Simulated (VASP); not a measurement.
A run of VASP 6.6.1:

File INCAR:

```
ALGO = Normal ; EDIFF = 1E-6
ENCUT = 600 ; GGA = PS
GGA_COMPAT = F ; ISIF = 2
ISMEAR = 0 ; LASPH = T
LCHARG = F ; LREAL = F
LWAVE = F ; NBANDS = 32
NELM = 120 ; PREC = Accurate
SIGMA = 0.15
```

The input KPOINTS:

```
k-points
0
Gamma
  16 16 16
```

POSCAR

```
VN2
1.0
   -2.2039810484      2.1303226045      2.5191911406
    2.0566641606     -2.1303226045      2.3913717844
    2.2039810484      2.1303226045     -2.5191911406
V N
2 4
Direct
    0.2500000000      0.2500000000      0.0000000000
    0.7500000000      0.7500000000      0.0000000000
    0.1142608421      0.6142608421      0.7285216842
    0.6142608421      0.8857391579      0.5000000000
    0.8857391579      0.3857391579      0.2714783158
    0.3857391579      0.1142608421      0.5000000000
```

Potentials or basis: VASP PAW PBE potentials, release 64 (V_sv, N).

Launch:

```console
$ cat potpaw_PBE.64/V_sv/POTCAR potpaw_PBE.64/N/POTCAR > POTCAR
$ mpirun -np 1 vasp_std > vasp.out
```

Hardware: 1 thread of Intel Xeon 8259CL, with other jobs on the host.

**Question.** How long does it take, and how much memory?

**Answer.** Wall time 40 min on 1 thread of Intel Xeon 8259CL, with other jobs on the host, peak memory 1.4 GiB. Counts: scf iterations 15, k points 1098.
